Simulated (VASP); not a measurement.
Set up this calculation in VASP 6.6.1, as the native input.

| Item | Value |
| --- | --- |
| Task | single point |
| Functional | LDA |
| Potentials or basis | VASP PAW LDA potentials, release 64 (Zn, Se) |
| Cutoff | 500 eV |
| k mesh | 8 × 8 × 8 |
| Occupations | gaussian, width 0.01 eV |
| Spin | no spin polarisation |
| Dipole correction | no |
| Further INCAR settings | ALGO = Normal; EDIFF = 1e-06; NBANDS = 16 |

The structure of ZnSe lies in POSCAR:

```
ZnSe
1.0
    0.0000000000      2.7650844389      2.7650844389
    2.7650844389      0.0000000000      2.7650844389
    2.7650844389      2.7650844389      0.0000000000
Zn Se
1 1
Direct
    0.0000000000      0.0000000000      0.0000000000
    0.2500000000      0.2500000000      0.2500000000
```

The input as run:

INCAR

```
SYSTEM = ZnSe
ALGO = Normal
EDIFF = 1E-6
ENCUT = 500
GGA_COMPAT = .False.
ISIF = 2
ISMEAR = 0
LASPH = .True.
LCHARG = .True.
LELF = .True.
LREAL = .False.
LVHAR = .True.
LWAVE = .False.
NBANDS = 16
NELM = 120
PREC = Accurate
SIGMA = 0.01
```

KPOINTS

```
k-points
0
Gamma
  8 8 8
  0 0 0
```

Potentials or basis: VASP PAW LDA potentials, release 64 (Zn, Se).

The run is started by

```bash
$ cat potpaw_LDA.64/Zn/POTCAR potpaw_LDA.64/Se/POTCAR > POTCAR
$ mpirun -np 1 vasp_std > vasp.out
```

Results of the run:

The pressure is 1.9 GPa. The band gap on the k mesh is 1.38 eV.

Wall time 41 s on 1 thread of Intel Xeon 8259CL, on a shared host, peak memory 0.13 GiB.
